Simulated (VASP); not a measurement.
Input of a VASP 6.6.1 run:

INCAR

```
SYSTEM = MgSe
ALGO     = Normal         ! electronic algorithm
EDIFF    = 1E-6           ! SCF threshold, eV
ENCUT    = 600            ! plane-wave cutoff, eV
GGA      = PS             ! functional
GGA_COMPAT= .False.      
ISIF     = 2              ! what is computed and relaxed
ISMEAR   = 0              ! smearing method
LASPH    = .True.         ! aspherical terms in the spheres
LCHARG   = .True.         ! write CHGCAR
LELF     = .True.         ! ELF
LREAL    = .False.        ! projectors in reciprocal space
LVHAR    = .True.       
LWAVE    = .False.        ! write WAVECAR
NBANDS   = 16             ! bands
NELM     = 120            ! most SCF steps
PREC     = Accurate       ! precision mode
SIGMA    = 0.02           ! smearing width, eV
```

The input KPOINTS:

```
k-points
0
Gamma
  6 4 6
  0 0 0
```

File POSCAR:

```
MgSe
1.0
    4.1056843466      0.0000000000      0.0000000000
    0.0000000000      5.8063145105      0.0000000000
    0.0000000000      0.0000000000      4.2733390085
Mg Se
2 2
Direct
    0.0000000000      0.0000000000      0.0000000000
    0.5000000000      0.5000000000      0.4999899000
    0.5000000000      0.2500000000      0.0000000000
    0.0000000000      0.7500000000      0.4999899000
```

Potentials or basis: VASP PAW PBE potentials, release 64 (Mg, Se).

Command:

```console
$ cat potpaw_PBE.64/Mg/POTCAR potpaw_PBE.64/Se/POTCAR > POTCAR
$ mpirun -np 1 vasp_std > vasp.out
```

Task: What does it give for the largest force?

Result: 0.266 eV/Å.

Task: Estimate the pressure.

Result: 1.4 GPa.

Task: What does it give for the band gap on the k mesh?

Result: 2.58 eV.

Stress tensor (GPa, compression positive):
```
 3.24  0.00  0.00
 0.00  1.61  0.00
 0.00  0.00 -0.53
```

Caveat: the PAW data sets were made with another functional, which shifts forces and pressure a little.

Cost: the PBEsol single point behind this (4 atoms in its input) took 2.3 min of wall time on one MPI rank of AMD EPYC 7R13. The host was shared with other jobs, which can slow a run.
